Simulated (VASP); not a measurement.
A run of VASP 6.6.1:

The input INCAR:

```
SYSTEM = Ti
ALGO = Normal ; EDIFF = 1E-6
ENCUT = 500 ; GGA = PS
GGA_COMPAT = .False. ; ISIF = 2
ISMEAR = 0 ; LASPH = .True.
LCHARG = .True. ; LELF = .True.
LREAL = .False. ; LVHAR = .True.
LWAVE = .False. ; NBANDS = 12
NELM = 120 ; PREC = Accurate
SIGMA = 0.1
```

The input KPOINTS:

```
k-points
0
Gamma
  11 11 22
  0 0 0
```

File POSCAR:

```
Ti
1.0
    3.2805195245      0.0000000000     -0.0000000001
    0.0000000000      3.2805195245      0.0000000001
    1.6402597623     -1.6402597623      1.5156542793
Ti
1
Direct
    0.0000000000      0.0000000000      0.0000000000
```

Potentials or basis: VASP PAW PBE potentials, release 64 (Ti_sv).

Command:

```console
$ cat potpaw_PBE.64/Ti_sv/POTCAR > POTCAR
$ mpirun -np 1 vasp_std > vasp.out
```

Hardware: 1 thread of Intel Xeon 8481C (shared host).

Question: How long does it take, and how much memory?

Answer: It took 22 s on 1 thread of Intel Xeon 8481C (shared host), peak memory 0.16 GiB. Counts: scf iterations 12, k points 252.
